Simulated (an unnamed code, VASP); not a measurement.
**CdS: VASP beside the unnamed code**

```
Cd S
1.0
     4.16629    0.00000    0.00000
    -2.08315    3.60811    0.00000
     0.00000    0.00000    6.64404
Cd S
2 2
Direct
  0.33333 0.66667 0.99789
  0.66667 0.33333 0.49789
  0.33333 0.66667 0.37911
  0.66667 0.33333 0.87911
```

Alike in both runs: task single point; functional HSE06; k mesh 6 × 6 × 4; no spin polarisation.

|  | VASP | unnamed code |
| --- | --- | --- |
| version | VASP 6.6.1 | unnamed code |
| potentials or method | VASP PAW PBE potentials, release 64 (Cd, S) | scalar-relativistic, plane waves, PAW |
| plane-wave cutoff (eV) | 520 | 420 |
| occupations | gaussian, width 0.01 eV | fixed |
| valence electrons in the cell | 36 | 52 |

```csv
,VASP,unnamed code,unnamed code less VASP
gap on the k mesh at the Fermi level (eV),2.25,2.25,-0.003
least direct gap on the mesh (eV),2.25,2.25,-0.003
```

VASP's potentials hold 36 valence electrons a cell and the unnamed code's 52, so a difference there can come from the potentials and not from the codes.

Run times:

|  | VASP | unnamed code |
| --- | --- | --- |
| wall time | not given | 61 s |
| run on | 4 cores (one MPI rank each) | 4 threads |
| processor | Intel Xeon 6975P-C (Granite Rapids) | Intel Xeon Platinum 8259CL (Skylake/Cascade Lake) |
| launch command | `mpirun -np 4 vasp_std > vasp.out` | `dft run input.yaml --threads 4 --pin off --max-ram 10240MiB --backend cpu --events-out ev --progress --plain --runs-dir out` |

Each run was timed once on a shared host, so it is rough. A time includes anything else that the run computed. The unnamed code was a development build. These times show the scale of the cost.
